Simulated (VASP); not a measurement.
**Si62P (a cell with a defect): relaxation of the atoms with PBE+D3(BJ)**

Si62P (a cell with a defect):

```xyz
63
Lattice="10.8600 0.0000 0.0000 0.0000 10.8600 0.0000 0.0000 0.0000 10.8600" Properties=species:S:1:pos:R:3 pbc="T T T"
Si    5.4300    0.0000    0.0000
Si    6.7875    1.3575    1.3575
Si    8.1450    2.7150    0.0000
Si    9.5025    4.0725    1.3575
Si    8.1450    0.0000    2.7150
Si    9.5025    1.3575    4.0725
Si    0.0000    0.0000    0.0000
Si    1.3575    1.3575    1.3575
Si    2.7150    2.7150    0.0000
Si    4.0725    4.0725    1.3575
Si    5.4300    5.4300    0.0000
Si    6.7875    6.7875    1.3575
Si    8.1450    8.1450    0.0000
Si    9.5025    9.5025    1.3575
Si    2.7150    0.0000    2.7150
Si    4.0725    1.3575    4.0725
Si    5.4300    2.7150    2.7150
Si    6.7875    4.0725    4.0725
Si    8.1450    5.4300    2.7150
Si    9.5025    6.7875    4.0725
Si    5.4300    0.0000    5.4300
Si    6.7875    1.3575    6.7875
Si    8.1450    2.7150    5.4300
Si    9.5025    4.0725    6.7875
Si    8.1450    0.0000    8.1450
Si    9.5025    1.3575    9.5025
Si    0.0000    5.4300    0.0000
Si    1.3575    6.7875    1.3575
Si    2.7150    8.1450    0.0000
Si    4.0725    9.5025    1.3575
Si    0.0000    2.7150    2.7150
Si    1.3575    4.0725    4.0725
Si    2.7150    5.4300    2.7150
Si    4.0725    6.7875    4.0725
Si    5.4300    8.1450    2.7150
Si    6.7875    9.5025    4.0725
Si    0.0000    0.0000    5.4300
Si    1.3575    1.3575    6.7875
Si    2.7150    2.7150    5.4300
Si    5.4300    5.4300    5.4300
Si    6.7875    6.7875    6.7875
Si    8.1450    8.1450    5.4300
Si    9.5025    9.5025    6.7875
Si    2.7150    0.0000    8.1450
Si    4.0725    1.3575    9.5025
Si    6.7875    4.0725    9.5025
Si    8.1450    5.4300    8.1450
Si    9.5025    6.7875    9.5025
Si    0.0000    8.1450    2.7150
Si    1.3575    9.5025    4.0725
Si    0.0000    5.4300    5.4300
Si    1.3575    6.7875    6.7875
Si    2.7150    8.1450    5.4300
Si    4.0725    9.5025    6.7875
Si    0.0000    2.7150    8.1450
Si    1.3575    4.0725    9.5025
Si    2.7150    5.4300    8.1450
Si    4.0725    6.7875    9.5025
Si    5.4300    8.1450    8.1450
Si    6.7875    9.5025    9.5025
Si    0.0000    8.1450    8.1450
Si    1.3575    9.5025    9.5025
P     5.4300    2.7150    8.1450
```

| Quantity | Value |
| --- | --- |
| Program | VASP 6.6.1 |
| Task | relaxation of the atoms |
| Functional | PBE |
| Dispersion | D3(BJ) |
| Potentials or basis | VASP PAW PBE potentials, release 64 (Si, P) |
| Cutoff | 520 eV |
| k mesh | 1 × 1 × 1 |
| Occupations | fermi-dirac, width 0.05 eV |
| Spin | no spin polarisation |
| Dipole correction | no |
| Charge | -1 |
| Further INCAR settings | LREAL = Auto; ALGO = Normal; EDIFF = 1e-06; IBRION = 2; EDIFFG = -0.03; NSW = 80; NELECT = 254.0 |

The energy gained by relaxing is 3.6 meV/atom. The ionic steps are 16. The largest force after relaxing is 0.027 eV/Å and the dispersion energy per atom is -0.315 eV.

Forces in eV/Å, atoms in the order of the input:
```
Si  -0.008 -0.013  0.013
Si  -0.011  0.011  0.005
Si   0.013  0.008  0.013
Si   0.017  0.007  0.017
Si   0.000  0.000 -0.006
Si  -0.005  0.008 -0.002
Si  -0.006  0.000  0.000
Si  -0.002  0.008 -0.005
Si   0.005 -0.002 -0.006
Si   0.003 -0.003  0.005
Si   0.002 -0.005 -0.006
Si  -0.008  0.002 -0.005
Si   0.000  0.006  0.000
Si   0.001 -0.001  0.001
Si  -0.010  0.006  0.004
Si  -0.003 -0.002 -0.009
Si   0.007 -0.007  0.004
Si   0.002  0.003 -0.009
Si  -0.006  0.010  0.004
Si  -0.026 -0.005  0.005
Si   0.002  0.006  0.005
Si   0.000  0.000  0.000
Si  -0.006 -0.002  0.005
Si   0.005 -0.003  0.003
Si   0.013 -0.013 -0.008
Si   0.005  0.011 -0.011
Si   0.004  0.010 -0.006
Si   0.005 -0.005 -0.026
Si  -0.010 -0.004 -0.006
Si  -0.007 -0.017  0.017
Si   0.009 -0.010  0.009
Si   0.001 -0.017  0.001
Si   0.002 -0.002 -0.018
Si   0.017 -0.001  0.001
Si   0.010 -0.009  0.009
Si  -0.008  0.005 -0.002
Si   0.004  0.006 -0.010
Si  -0.009 -0.002 -0.003
Si   0.002  0.013  0.002
Si  -0.013 -0.002  0.002
Si   0.002  0.009 -0.003
Si  -0.006 -0.004 -0.010
Si   0.017 -0.017 -0.007
Si   0.005  0.006  0.002
Si   0.000  0.000  0.000
Si   0.000  0.000  0.000
Si  -0.006 -0.005  0.002
Si  -0.005  0.002 -0.008
Si  -0.004  0.004 -0.004
Si   0.005  0.026  0.005
Si  -0.018 -0.002  0.002
Si   0.001 -0.001  0.017
Si   0.002  0.018  0.002
Si   0.003 -0.005  0.003
Si   0.004 -0.007  0.007
Si  -0.009  0.003  0.002
Si   0.002 -0.002 -0.013
Si  -0.003  0.009  0.002
Si   0.007 -0.004  0.007
Si  -0.011 -0.005 -0.011
Si   0.009 -0.009  0.010
Si  -0.002  0.005 -0.008
P    0.014 -0.014  0.014
```

The path:
```tsv
step	energy change (eV)	largest force (eV/Å)	pressure (GPa)
1	0.0000	0.6510	0.77
2	-0.0857	0.3074	0.70
3	-0.0949	0.2191	0.69
4	-0.1331	0.2020	0.67
5	-0.1498	0.2707	0.63
6	-0.1763	0.1374	0.58
7	-0.1825	0.1057	0.54
8	-0.1983	0.0807	0.48
9	-0.2004	0.1319	0.45
10	-0.2120	0.1478	0.41
11	-0.2130	0.1536	0.39
12	-0.2192	0.0948	0.38
13	-0.2201	0.0564	0.38
14	-0.2230	0.0502	0.37
15	-0.2230	0.0515	0.37
16	-0.2246	0.0271	0.36
```

Final structure:
```xyz
63
Lattice="10.8600 0.0000 0.0000 0.0000 10.8600 0.0000 0.0000 0.0000 10.8600" Properties=species:S:1:pos:R:3 pbc="T T T"
Si    5.4601   10.8512    0.0088
Si    6.8018    1.3432    1.3870
Si    8.1538    2.6849    0.0088
Si    9.4906    4.0785    1.3456
Si    8.1547   10.8503    2.7415
Si    9.4997    1.3740    4.0950
Si    0.0265   10.8503    0.0097
Si    1.3800    1.3740    1.3547
Si    2.7585    2.7199   10.8317
Si    4.0721    4.0729    1.3659
Si    5.4251    5.3865   10.8317
Si    6.7710    6.7650    1.3547
Si    8.1547    8.1185    0.0097
Si    9.5012    9.5038    1.3562
Si    2.7253    0.0320    2.7357
Si    4.0766    1.4147    4.1343
Si    5.4264    2.7186    2.7227
Si    6.7303    4.0684    4.1343
Si    8.1130    5.4197    2.7357
Si    9.4851    6.7929    4.0671
Si    5.4251    0.0283    5.4735
Si    6.7701    1.3749    6.8854
Si    8.1167    2.7199    5.4735
Si    9.5109    4.0729    6.7871
Si    8.1538   10.8512    8.1751
Si    9.5320    1.3432    9.5168
Si    0.0207    5.4197   10.8280
Si    1.3521    6.7929    1.3401
Si    2.7253    8.1243   10.8280
Si    4.0665    9.5144    1.3456
Si   10.8465    2.7308    2.7015
Si    1.3550    4.0883    4.0700
Si    2.7027    5.4423    2.7004
Si    4.0567    6.7900    4.0700
Si    5.4142    8.1585    2.7015
Si    6.7710    9.5053    4.0950
Si    0.0207    0.0320    5.4403
Si    1.4193    1.4147    6.7916
Si    2.7679    2.8742    5.4829
Si    5.2708    5.3771    5.4829
Si    6.7303    6.7257    6.7916
Si    8.1130    8.1243    5.4403
Si    9.4906    9.5144    6.7815
Si    2.7585    0.0283    8.1401
Si    4.1704    1.3749    9.4851
Si    6.7701    3.9746    9.4851
Si    8.1167    5.3865    8.1401
Si    9.4997    6.7650    9.4860
Si   10.8498    8.1552    2.7048
Si    1.3521    9.5199    4.0671
Si   10.8454    5.4423    5.4177
Si    1.3550    6.7900    6.7717
Si    2.7027    8.1596    5.4177
Si    4.0721    9.4941    6.7871
Si    0.0077    2.7186    8.1414
Si    1.4193    4.0684    9.4453
Si    2.7679    5.3771    7.9858
Si    4.0766    6.7257    9.4453
Si    5.4264    8.1373    8.1414
Si    6.8018    9.4730    9.5168
Si   10.8465    8.1585    8.1292
Si    1.3800    9.5053    9.4860
P     5.3903    2.7547    8.1053
```

Levels at points of the mesh, in eV from the Fermi level:
```
           k point  band 123  band 124  band 125  band 126  band 127  band 128  band 129  band 130
(0.00, 0.00, 0.00)     -1.24     -0.85     -0.85     -0.45      0.02      0.02      0.13      0.13
```

Run time: 12 min on 4 MPI ranks on Intel(R) Xeon(R) Platinum 8488C (Sapphire Rapids) (shared host), peak memory 0.41 GiB a rank.

Caveat: the k points lie up to 0.58 Å⁻¹ apart; the cell carries a net charge on a neutralising background, which shifts energy and pressure; the cell is charged against a uniform background, so pressure and absolute levels hang on convention.
